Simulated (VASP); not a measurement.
# I (Fm-3m) in VASP: notebook

Runs on I. Level: LDA. Tasks: relaxation of cell and atoms, single point.

Program: VASP 6.6.1. These are calculated values, not measurements. Logs are shortened: lines on timing, memory, paths and dates and some standing lists are left out, and cuts for length are marked.

### Step 1. The cell of the first run

It takes space group Fm-3m (No. 225, cubic). Conventional cell: a = 4.410 Å, b = 4.410 Å, c = 4.410 Å, α = 90.00°, β = 90.00°, γ = 90.00°. I (site symmetry m-3m) has 12 I at 3.12 Å within 4.1 Å.

### Step 2. Relaxation of cell and atoms, LDA, target pressure 35 GPa, at which the enthalpy is minimised

Input file INCAR:

```
SYSTEM = I
  PREC = Accurate
  ENCUT = 600
  EDIFF = 1E-7
  ISMEAR = -1
  SIGMA = 0.05
  LREAL = .FALSE.
  LASPH = .TRUE.
  NELM = 60
  ALGO = Normal
  ISIF = 3
  LWAVE = .FALSE.
  LCHARG = .FALSE.
  GGA = CA
  IBRION = 2
  NSW = 32
  EDIFFG = -0.005
  PSTRESS = 350.0
```

Input file KPOINTS:

```
regular mesh
0
G
  15 15 15
  0 0 0
```

Input file POSCAR:

```
I
1.0
    0.0000000000      2.2050056275      2.2050056275
    2.2050056275      0.0000000000      2.2050056275
    2.2050056275      2.2050056275      0.0000000000
I
1
Direct
    0.0000000000      0.0000000000      0.0000000000
```

Potentials or basis: VASP PAW LDA potentials, release 64 (I).

The run is started by

```sh
> cat potpaw_LDA.64/I/POTCAR > POTCAR
> mpirun -np 1 vasp_std > vasp.out
```

OUTCAR:

```text
SYSTEM = I
   PREC = Accurate
   ENCUT = 600
   EDIFF = 1E-7
   ISMEAR = -1
   LREAL = .FALSE.
   LASPH = .TRUE.
   NELM = 60
   ISIF = 3
   GGA = CA
   IBRION = 2
   NSW = 32
   EDIFFG = -0.005
   PSTRESS = 350.0

 ion  position               nearest neighbor table
   1  0.000  0.000  0.000-

  LATTYP: Found a face centered cubic cell.
 ALAT       =     4.4100112550

  Lattice vectors:

 A1 = (   0.0000000000,   2.2050056275,   2.2050056275)
 A2 = (   2.2050056275,   0.0000000000,   2.2050056275)
 A3 = (   2.2050056275,   2.2050056275,   0.0000000000)

Analysis of symmetry for initial positions (statically):
=====================================================================
 Subroutine PRICEL returns:
 Original cell was already a primitive cell.

 Routine SETGRP: Setting up the symmetry group for a
 face centered cubic supercell.

 Subroutine GETGRP returns: Found 48 space group operations
 (whereof 48 operations were pure point group operations)
 out of a pool of 48 trial point group operations.

The static configuration has the point symmetry O_h .

Analysis of symmetry for dynamics (positions and initial velocities):
=====================================================================
 Subroutine PRICEL returns:
 Original cell was already a primitive cell.

 Routine SETGRP: Setting up the symmetry group for a
 face centered cubic supercell.

 Subroutine GETGRP returns: Found 48 space group operations
 (whereof 48 operations were pure point group operations)
 out of a pool of 48 trial point group operations.

The dynamic configuration has the point symmetry O_h .

 Subroutine INISYM returns: Found 48 space group operations
 (whereof 48 operations are pure point group operations),
 and found     1 'primitive' translations

----------------------------------------------------------------------------------------

                                     Primitive cell

  volume of cell :      21.4417

  direct lattice vectors                    reciprocal lattice vectors
     0.000000000  2.205005627  2.205005627    -0.226756791  0.226756791  0.226756791
     2.205005627  0.000000000  2.205005627     0.226756791 -0.226756791  0.226756791
     2.205005627  2.205005627  0.000000000     0.226756791  0.226756791 -0.226756791

  length of vectors
     3.118348864  3.118348864  3.118348864     0.392754283  0.392754283  0.392754283

  position of ions in fractional coordinates (direct lattice)
     0.000000000  0.000000000  0.000000000

  ion indices of the primitive-cell ions
   primitive index   ion index
                 1           1

----------------------------------------------------------------------------------------

 KPOINTS: regular mesh

Automatic generation of k-mesh.
 Grid dimensions read from file:
 generate k-points for:   15   15   15

 Generating k-lattice:

  Cartesian coordinates                     Fractional coordinates (reciprocal lattice)
    -0.015117119  0.015117119  0.015117119     0.066666667  0.000000000  0.000000000
     0.015117119 -0.015117119  0.015117119     0.000000000  0.066666667  0.000000000
     0.015117119  0.015117119 -0.015117119     0.000000000  0.000000000  0.066666667

  Length of vectors
     0.026183619  0.026183619  0.026183619

  Shift w.r.t. Gamma in fractional coordinates (k-lattice)
     0.000000000  0.000000000  0.000000000

 Subroutine IBZKPT returns following result:
 ===========================================

 Found    120 irreducible k-points:

 Following reciprocal coordinates:
            Coordinates               Weight
  0.000000  0.000000  0.000000      1.000000
  0.066667  0.000000  0.000000      8.000000
  0.133333  0.000000  0.000000      8.000000
  0.200000  0.000000  0.000000      8.000000
  0.266667  0.000000  0.000000      8.000000
  0.333333  0.000000  0.000000      8.000000
[... 16 lines left out ...]
  0.133333  0.133333  0.000000      6.000000
  0.200000  0.133333  0.000000     24.000000
 [... further k-points ...]
   k-points           NKPTS =    120   k-points in BZ     NKDIM =    120   number of bands    NBANDS=      7
   number of dos      NEDOS =    301   number of ions     NIONS =      1
   total plane-waves  NPLWV =  21952
   dimension x,y,z NGX =    28 NGY =   28 NGZ =   28
   dimension x,y,z NGXF=    56 NGYF=   56 NGZF=   56
   ions per type =               1
   NGX,Y,Z   is equivalent  to a cutoff of  14.93, 14.93, 14.93 a.u.
   NGXF,Y,Z  is equivalent  to a cutoff of  29.85, 29.85, 29.85 a.u.
 SYSTEM =  I
   PREC   = accura    normal or accurate (medium, high low for compatibility)
   ISTART =      0    job   : 0-new  1-cont  2-samecut
   ICHARG =      2    charge: 1-file 2-atom 10-const
   ISPIN  =      1    spin polarized calculation?
   LNONCOLLINEAR =      F non collinear calculations
   LSORBIT =      F    spin-orbit coupling
   LASPH  =      T    aspherical Exc in radial PAW
   ENCUT  =  600.0 eV  44.10 Ry    6.64 a.u.   6.23  6.23  6.23*2*pi/ulx,y,z
   NELM   =     60;   NELMIN=  2; NELMDL= -5     # of ELM steps
   EDIFF  = 0.1E-06   stopping-criterion for ELM
   LREAL  =      F    real-space projection
   EDIFFG = -.5E-02   stopping-criterion for IOM
   NSW    =     32    number of steps for IOM
   IBRION =      2    ionic relax: 0-MD 1-quasi-New 2-CG
   NFREE  =      1    steps in history (QN), initial steepest desc. (CG)
   ISIF   =      3    stress and relaxation
   ISYM   =      2    0-nonsym 1-usesym 2-fastsym
   POTIM  = 0.5000    time-step for ionic-motion
   TEBEG  =    0.0;   TEEND  =   0.0 temperature during run
   PSTRESS=  350.0 pullay stress
   NELECT =       7.0000    total number of electrons
   NUPDOWN=      -1.0000    fix difference up-down
   EMIN   =  10.00;   EMAX   =-10.00  energy-range for DOS
   EFERMI =   0.00;   METHOD = LEGACY
   ISMEAR =    -1;   SIGMA  =   0.05  broadening in eV -4-tet -1-fermi 0-gaus
   EFERMI_NEDOS =   21; number of points for ismear=-14 and -15
   IALGO  =     38    algorithm
   IMIX   =      4    mixing-type and parameters
     AMIX     =   0.40;   BMIX     =  1.00
     AMIX_MAG =   1.60;   BMIX_MAG =  1.00
  volume/ion in A,a.u.               =      21.44       144.70
  Fermi-wavevector in a.u.,A,eV,Ry     =   1.127252  2.130198 17.288894  1.270698
  Thomas-Fermi vector in A             =   2.263938
   LORBIT       =      0    0 simple, 1 ext, 2 COOP (PROOUT), +10 PAW based schemes
   GGA     = CA    functional components
   LHFCALC =     F    Hartree Fock is set to
   AEXX    =    0.0000 exact exchange contribution
   IVDW    =     0    specifies the selected vdW correction
   LEPSILON=     F    determine dielectric tensor
   LRPA    =     F    only Hartree local field effects (RPA)
 conjugate gradient relaxation of ions
 non-spin polarized calculation
  energy-cutoff  :      600.00
  volume of cell :       21.44
 maximum number of plane-waves:       728
 NGX is ok and might be reduce to    28

 number of electron       6.9999999 magnetization

 Free energy of the ion-electron system (eV)
  ---------------------------------------------------
  ext. energy  EPLUGINS =         0.00000000
  ---------------------------------------------------
  free energy    TOTEN  =        -0.97530056 eV

  energy without entropy =       -0.96905948  energy(sigma->0) =       -0.97218002

 E-fermi :  12.2219     XC(G=0): -11.5933

 val. band max:       12.2173594722   @ k =   0.4000   0.2000   0.0667
 cond. band min:      12.2239217242   @ k =  -0.4000   0.0667   0.0000
 fundamental gap:      0.0065622520
 Fermi energy:        12.2218852888

 k-point     1 :       0.0000    0.0000    0.0000
  band No.  band energies     occupation
      1      -5.6960      2.00000
      2      14.7413      0.00000
      3      14.7413      0.00000
      4      14.7413      0.00000
      5      21.7473      0.00000
      6      21.7473      0.00000
      7      21.7473      0.00000

 k-point     2 :       0.0667    0.0000    0.0000
  band No.  band energies     occupation
      1      -5.5988      2.00000
      2      13.9378      0.00000
      3      14.6346      0.00000
      4      14.6346      0.00000
      5      20.9159      0.00000
      6      21.9410      0.00000
      7      21.9410      0.00000

 k-point     3 :       0.1333    0.0000    0.0000
  band No.  band energies     occupation
      1      -5.3091      2.00000
      2      12.1147      1.79022
      3      14.3584      0.00000
      4      14.3584      0.00000
      5      20.2525      0.00000
      6      22.3858      0.00000
      7      22.3858      0.00000

 k-point     4 :       0.2000    0.0000    0.0000
  band No.  band energies     occupation
      1      -4.8335      2.00000
      2       9.9922      2.00000
      3      14.0041      0.00000
      4      14.0041      0.00000
      5      19.8035      0.00000
      6      22.5274      0.00000
      7      22.5274      0.00000

 k-point     5 :       0.2667    0.0000    0.0000
  band No.  band energies     occupation
      1      -4.1875      2.00000
      2       7.8926      2.00000
      3      13.6518      0.00000
      4      13.6518      0.00000
      5      19.5123      0.00000
      6      22.0492      0.00000
      7      22.0492      0.00000
[... 161 lines left out ...]
 k-point    22 :      -0.0667    0.0667    0.0000
  band No.  band energies     occupation
      1      -5.4374      2.00000
      2      13.1354      0.00000
      3      13.8700      0.00000
      4      14.7351      0.00000
      5      20.5452      0.00000
      6      21.9469      0.00000
      7      22.3847      0.00000

 k-point    23 :       0.1333    0.1333    0.0000
  band No.  band energies     occupation
      1      -5.1795      2.00000
      2      12.9275      0.00000
      3      13.3779      0.00000
      4      13.3779      0.00000
      5      19.0519      0.00000
      6      21.9786      0.00000
      7      23.7193      0.00000

 k-point    24 :       0.2000    0.1333    0.0000
  band No.  band energies     occupation
      1      -4.8287      2.00000
      2      11.3443      2.00000
      3      12.8802      0.00000
      4      13.2166      0.00000
      5      18.7955      0.00000
      6      20.9386      0.00000
      7      23.9160      0.00000

 [... further k-points ...]

------------------------ aborting loop because EDIFF is reached ----------------------------------------

  FORCE on cell =-STRESS in cart. coord.  units (eV):
  Direction    XX          YY          ZZ          XY          YZ          ZX
  --------------------------------------------------------------------------------------
  -------------------------------------------------------------------------------------
  Total        4.6806376      4.6806376      4.6806376      0.0000000      0.0000000     -0.0000000
  in kB      349.7490090    349.7490090    349.7490090      0.0000000      0.0000000     -0.0000000
  external PRESSURE =      -0.2509910 kB  Pullay stress =     350.0000000 kB

 VOLUME and BASIS-vectors are now :
 -----------------------------------------------------------------------------
  energy-cutoff  :      600.00
  volume of cell :       21.44
      direct lattice vectors                 reciprocal lattice vectors
     0.000000000  2.205005627  2.205005627    -0.226756791  0.226756791  0.226756791
     2.205005627  0.000000000  2.205005627     0.226756791 -0.226756791  0.226756791
     2.205005627  2.205005627  0.000000000     0.226756791  0.226756791 -0.226756791

 POSITION                                       TOTAL-FORCE (eV/Angst)
 -----------------------------------------------------------------------------------
      0.00000      0.00000      0.00000         0.000000     -0.000000     -0.000000
 -----------------------------------------------------------------------------------
    total drift:                                0.000000      0.000000      0.000000

  FREE ENERGIE OF THE ION-ELECTRON SYSTEM (eV)
  ---------------------------------------------------
  free  energy   TOTEN  =        -0.9753005574 eV

  energy  without entropy=       -0.9690594789  energy(sigma->0) =       -0.97218002

  enthalpy is  TOTEN    =         3.7086959674 eV   P V=        4.6839965248

 reached required accuracy - stopping structural energy minimisation
```

Run time: 8.4 s. Hardware: 1 thread of Intel Xeon 8481C, shared host; peak memory 0.16 GiB.

Results:

* Free energy: -0.9753 eV
* Pressure after relaxing: 35.0 GPa
* Band gap on the k mesh: zero (an odd number of electrons rules out a gap without spin polarisation)

Final structure:
```yaml
crystal:
  lattice:
    - [0.00000, 2.20501, 2.20501]
    - [2.20501, 0.00000, 2.20501]
    - [2.20501, 2.20501, 0.00000]
  atoms:
    - { symbol: I, position: [0.00000, 0.00000, 0.00000] }
```

Caveat: the cell is relaxed towards a set pressure, so the run minimises the enthalpy, not the energy; spin-orbit coupling is left out, which moves the levels of the heavy elements; an odd number of electrons without spin polarisation forces a metal; a magnetic or distorted state may lie lower.

### Step 3. Single point, LDA

Input file INCAR:

```
  PREC = Accurate
  ENCUT = 520
  EDIFF = 1E-7
  ISMEAR = -1
  SIGMA = 0.05
  LREAL = False
  LASPH = True
  NELM = 60
  ALGO = Normal
  ISIF = 2
  LWAVE = False
  LCHARG = False
  NBANDS = 10
```

Input file KPOINTS:

```
Automatic mesh
0
Gamma
  15 15 15
```

Input file POSCAR:

```
I
1.0
    0.0000000000      2.2052185712      2.2052185712
    2.2052185712      0.0000000000      2.2052185712
    2.2052185712      2.2052185712      0.0000000000
I
1
Direct
    0.0000000000      0.0000000000      0.0000000000
```

Potentials or basis: VASP PAW LDA potentials, release 64 (I).

The run is started by

```sh
> cat potpaw_LDA.64/I/POTCAR > POTCAR
> mpirun -np 1 vasp_std > vasp.out
```

Wall time 8.8 s (1 thread of Intel Xeon 8481C, shared host); peak memory 0.15 GiB.

It converged, with:

| Item | Value |
| --- | --- |
| Free energy | -0.9766 eV |
| Pressure | 34.9 GPa |
| Band gap on the k mesh | zero (an odd number of electrons rules out a gap without spin polarisation) |

Levels at points of the mesh, in eV from the Fermi level:
| k point | band 1 | band 2 | band 3 | band 4 | band 5 | band 6 | band 7 | band 8 |
| --- | --- | --- | --- | --- | --- | --- | --- | --- |
| (0.00, 0.00, 0.00) | -17.91 | 2.52 | 2.52 | 2.52 | 9.53 | 9.53 | 9.53 | 10.19 |

Caveat: the cell stands under pressure; spin-orbit coupling is left out, which moves the levels of the heavy elements; an odd number of electrons without spin polarisation forces a metal; a magnetic or distorted state may lie lower.
